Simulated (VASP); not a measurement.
# NbAu2 (P6/mmm) in VASP: vibrations by perturbation theory with LDA

Aim: the vibrations by perturbation theory of NbAu2 with LDA.

Everything below comes from runs of VASP 6.6.1. Logs are shortened: lines on timing, memory, paths and dates and some standing lists are left out, and cuts for length are marked.

### 1 The cell of the first run

Symmetry: P6/mmm, No. 191, hexagonal system. The conventional cell has a = 4.589 Å, b = 4.589 Å, c = 2.711 Å, α = 90.00°, β = 90.00°, γ = 120.00°. Nb (site symmetry 6/mmm) has 2 Nb at 2.71 Å and 12 Au at 2.98 Å within 3.6 Å. Within 3.5 Å of Au (site symmetry -6m2) lie 5 Au at 2.65 to 2.71 Å and 6 Nb at 2.98 Å.

### 2 Vibrations by perturbation theory, LDA

INCAR reads:

```
PREC     = Accurate       # precision mode
ENCUT    = 520            # plane-wave cutoff, eV
EDIFF    = 1E-8           # SCF threshold, eV
ISMEAR   = -1             # smearing method
SIGMA    = 0.15           # smearing width, eV
LREAL    = False          # projectors in reciprocal space
LASPH    = True           # aspherical terms in the spheres
NELM     = 60             # most SCF steps
ALGO     = Normal         # electronic algorithm
ISIF     = 2              # what is computed and relaxed
LWAVE    = False          # write WAVECAR
LCHARG   = True           # write CHGCAR
NBANDS   = 24             # bands
IBRION   = 8              # ionic algorithm
NSW      = 1              # ionic steps
```

KPOINTS reads:

```
Automatic mesh
0
Gamma
  12 12 16
```

POSCAR reads:

```
NbAu2
1.0
    4.5886145974      0.0000000000      0.0000000000
   -2.2943072987      3.9738568095      0.0000000000
    0.0000000000      0.0000000000      2.7109828645
Nb Au
1 2
Direct
    0.0000000000      0.0000000000      0.0000000000
    0.3333333333      0.6666666667      0.5000000000
    0.6666666667      0.3333333333      0.5000000000
```

Potentials or basis: VASP PAW LDA potentials, release 64 (Nb_sv, Au).

Launch:

```sh
$ cat potpaw_LDA.64/Nb_sv/POTCAR potpaw_LDA.64/Au/POTCAR > POTCAR
$ mpirun -np 1 vasp_std > vasp.out
```

OUTCAR:

```text
PREC = Accurate
   ENCUT = 520
   EDIFF = 1E-8
   ISMEAR = -1
   LREAL = False
   LASPH = True
   NELM = 60
   ISIF = 2
   IBRION = 8
   NSW = 1

 ion  position               nearest neighbor table
   1  0.000  0.000  0.000-   2 2.98   3 2.98   2 2.98   3 2.98   2 2.98   2 2.98   3 2.98   3 2.98
                             3 2.98   3 2.98   2 2.98   2 2.98
   2  0.333  0.667  0.500-   3 2.65   3 2.65   3 2.65   1 2.98   1 2.98   1 2.98   1 2.98   1 2.98
                             1 2.98
   3  0.667  0.333  0.500-   2 2.65   2 2.65   2 2.65   1 2.98   1 2.98   1 2.98   1 2.98   1 2.98
                             1 2.98

  LATTYP: Found a hexagonal cell.
 ALAT       =     4.5886145974
 C/A-ratio  =     0.5908063985

  Lattice vectors:

 A1 = (   4.5886145974,   0.0000000000,   0.0000000000)
 A2 = (  -2.2943072987,   3.9738568095,   0.0000000000)
 A3 = (   0.0000000000,   0.0000000000,   2.7109828645)

Analysis of symmetry for initial positions (statically):
=====================================================================
 Subroutine PRICEL returns:
 Original cell was already a primitive cell.

 Routine SETGRP: Setting up the symmetry group for a
 hexagonal supercell.

 Subroutine GETGRP returns: Found 24 space group operations
 (whereof 24 operations were pure point group operations)
 out of a pool of 24 trial point group operations.

The static configuration has the point symmetry D_6h.

Analysis of symmetry for dynamics (positions and initial velocities):
=====================================================================
 Subroutine PRICEL returns:
 Original cell was already a primitive cell.

 Routine SETGRP: Setting up the symmetry group for a
 hexagonal supercell.

 Subroutine GETGRP returns: Found 24 space group operations
 (whereof 24 operations were pure point group operations)
 out of a pool of 24 trial point group operations.

The dynamic configuration has the point symmetry D_6h.

 Subroutine INISYM returns: Found 24 space group operations
 (whereof 24 operations are pure point group operations),
 and found     1 'primitive' translations

----------------------------------------------------------------------------------------

                                     Primitive cell

  volume of cell :      49.4334

  direct lattice vectors                    reciprocal lattice vectors
     4.588614597  0.000000000  0.000000000     0.217930702  0.125822349  0.000000000
    -2.294307299  3.973856809  0.000000000     0.000000000  0.251644699  0.000000000
     0.000000000  0.000000000  2.710982865     0.000000000  0.000000000  0.368869908

  length of vectors
     4.588614597  4.588614597  2.710982865     0.251644699  0.251644699  0.368869908

  position of ions in fractional coordinates (direct lattice)
     0.000000000  0.000000000  0.000000000
     0.333333333  0.666666667  0.500000000
     0.666666667  0.333333333  0.500000000

  ion indices of the primitive-cell ions
   primitive index   ion index
                 1           1
                 2           2
                 3           3

----------------------------------------------------------------------------------------

 KPOINTS: Automatic mesh
[... 97 lines left out ...]
   LEPSILON=     F    determine dielectric tensor
   LRPA    =     F    only Hartree local field effects (RPA)
 non-spin polarized calculation
  energy-cutoff  :      520.00
  volume of cell :       49.43
 maximum number of plane-waves:      1366
 NGX is ok and might be reduce to    36

--------------------------------------- Ionic step        1  -------------------------------------------

 number of electron      34.9999997 magnetization

 Free energy of the ion-electron system (eV)
  ---------------------------------------------------
  ext. energy  EPLUGINS =         0.00000000
  ---------------------------------------------------
  free energy    TOTEN  =       -20.82080082 eV

  energy without entropy =      -20.74174642  energy(sigma->0) =      -20.78127362

 E-fermi :  11.4828     XC(G=0): -13.1953

 val. band max:       11.4759335972   @ k =   0.4167   0.1667   0.4375
 cond. band min:      11.4957772191   @ k =   0.3333   0.0833   0.5000
 fundamental gap:      0.0198436219
 Fermi energy:        11.4828136004

 k-point     1 :       0.0000    0.0000    0.0000
  band No.  band energies     occupation
      1     -43.7824      2.00000
      2     -20.0833      2.00000
      3     -20.0833      2.00000
      4     -19.0758      2.00000
      5       1.4424      2.00000
      6       3.8891      2.00000
[... 637 lines left out ...]
     23      16.8696      0.00000
     24      20.8298      0.00000

 [... further k-points ...]

------------------------ aborting loop because EDIFF is reached ----------------------------------------

  FORCE on cell =-STRESS in cart. coord.  units (eV):
  Direction    XX          YY          ZZ          XY          YZ          ZX
  --------------------------------------------------------------------------------------
  -------------------------------------------------------------------------------------
  Total        0.1061331      0.1061331      0.0674402      0.0000000      0.0000000      0.0000000
  in kB        3.4398602      3.4398602      2.1857921      0.0000000      0.0000000      0.0000000
  external PRESSURE =       3.0218375 kB  Pullay stress =       0.0000000 kB

 VOLUME and BASIS-vectors are now :
 -----------------------------------------------------------------------------
  energy-cutoff  :      520.00
  volume of cell :       49.43
      direct lattice vectors                 reciprocal lattice vectors
     4.588614597  0.000000000  0.000000000     0.217930702  0.125822349  0.000000000
    -2.294307299  3.973856809  0.000000000     0.000000000  0.251644699  0.000000000
     0.000000000  0.000000000  2.710982865     0.000000000  0.000000000  0.368869908

 POSITION                                       TOTAL-FORCE (eV/Angst)
 -----------------------------------------------------------------------------------
      0.00000      0.00000      0.00000        -0.000000      0.000000     -0.000000
     -0.00000      2.64924      1.35549         0.000000     -0.000000      0.000000
      2.29431      1.32462      1.35549         0.000000      0.000000     -0.000000
 -----------------------------------------------------------------------------------
    total drift:                                0.000000      0.000000     -0.000000

  FREE ENERGIE OF THE ION-ELECTRON SYSTEM (eV)
  ---------------------------------------------------
  free  energy   TOTEN  =       -20.8208008238 eV

  energy  without entropy=      -20.7417464213  energy(sigma->0) =      -20.78127362

[... ionic steps 2 to 3 ...]

--------------------------------------- Ionic step        4  -------------------------------------------

------------------------ aborting loop because EDIFF is reached ----------------------------------------
[... 11 lines left out ...]
[... ionic steps 8 to 8 ...]

--------------------------------------- Ionic step        9  -------------------------------------------

 Free energy of the ion-electron system (eV)
  ---------------------------------------------------
  ---------------------------------------------------
  free energy    TOTEN  =        -0.26581207 eV

  energy without entropy =       -0.26581207

------------------------ aborting loop because EDIFF is reached ----------------------------------------

 INTERNAL STRAIN TENSOR  FOR ION    2  DIRECTION 3   (eV/Angst):
 -----------------------------------------------------------------------------
     0.00136  0.00000  0.00000
    -0.00000  0.00136 -0.00000
     0.00000  0.00000  0.02469

 INTERNAL STRAIN TENSOR FOR ION    3 for displacements in x,y,z  (eV/Angst):
          X           Y           Z          XY          YZ          ZX
  --------------------------------------------------------------------------------
  x     0.00000     0.00000     0.00000    10.72829     0.00000     0.00000
  y    10.72829   -10.72829     0.00000    -0.00000     0.00000     0.00000
  z     0.00000     0.00000     0.00000     0.00000    -0.00000     0.00000

 SECOND DERIVATIVES (NOT SYMMETRIZED)
 ------------------------------------
               1X          1Y          1Z          2X          2Y          2Z          3X          3Y          3Z
  1X    -6.912667    0.000000    0.000000    3.456334    0.000000    0.000000    3.456334    0.000000    0.000000
  1Y     0.000000   -6.912667    0.000000    0.000000    3.456334    0.000000    0.000000    3.456334    0.000000
  1Z     0.000000    0.000000   -3.655233   -0.000000    0.000000    1.827616    0.000000    0.000000    1.827616
  2X     3.445620    0.000000    0.000000  -13.679879   -0.000000    0.000000   10.234259    0.000000    0.000000
  2Y     0.000000    3.445620    0.000000    0.000000  -13.679879    0.000000    0.000000   10.234259    0.000000
  2Z     0.000000   -0.000000    1.824442    0.000000    0.000000   -2.125495    0.000000    0.000000    0.301053
  3X     3.445620    0.000000    0.000000   10.234259    0.000000    0.000000  -13.679879   -0.000000    0.000000
  3Y     0.000000    3.445620    0.000000    0.000000   10.234259    0.000000    0.000000  -13.679879    0.000000
  3Z     0.000000   -0.000000    1.824442    0.000000    0.000000    0.301053    0.000000    0.000000   -2.125495

 Eigenvectors and eigenvalues of the dynamical matrix
 ----------------------------------------------------

   1 f  =    5.447315 THz    34.226487 2PiTHz  181.702857 cm-1    22.528273 meV
             X         Y         Z           dx          dy          dz
      0.000000  0.000000  0.000000     0.000000   -0.000000    0.000000
     -0.000000  2.649238  1.355491     0.707107   -0.000010    0.000000
      2.294307  1.324619  1.355491    -0.707107    0.000010   -0.000000
[... 43 lines left out ...]
   9 f/i=    0.002888 THz     0.018145 2PiTHz    0.096330 cm-1     0.011943 meV
             X         Y         Z           dx          dy          dz
      0.000000  0.000000  0.000000    -0.436259   -0.006478    0.000000
     -0.000000  2.649238  1.355491    -0.636183   -0.009447    0.000000
      2.294307  1.324619  1.355491    -0.636183   -0.009447    0.000000

--------------------------------------------------------------------------------------------------------

 ELASTIC MODULI CONTR FROM IONIC RELAXATION (kBar)
 Direction    XX          YY          ZZ          XY          YZ          ZX
 --------------------------------------------------------------------------------
 XX        -311.9798    311.9798      0.0000     -0.0000     -0.0000      0.0000
 YY         311.9798   -311.9798      0.0000      0.0000      0.0000      0.0000
 ZZ           0.0000      0.0000      0.0000      0.0000      0.0000      0.0000
 XY          -0.0000      0.0000      0.0000   -311.9798     -0.0000      0.0000
 YZ          -0.0000      0.0000      0.0000     -0.0000     -0.0000      0.0000
 ZX           0.0000      0.0000      0.0000      0.0000      0.0000      0.0000
 --------------------------------------------------------------------------------
```

It took 45 min on 1 thread of Oxide Virtual Turin-like, shared host; peak memory 1.5 GiB.

Results:

```yaml
Highest_phonon_frequency_at_Γ: 182 cm⁻¹
```

Phonon frequencies in cm⁻¹ (negative: imaginary):
```tsv
q point	frequencies
(0.000, 0.000, 0.000)	0 0 0 58 115 158 158 182 182
```

Caveat: spin-orbit coupling is left out, which moves the levels of the heavy elements.
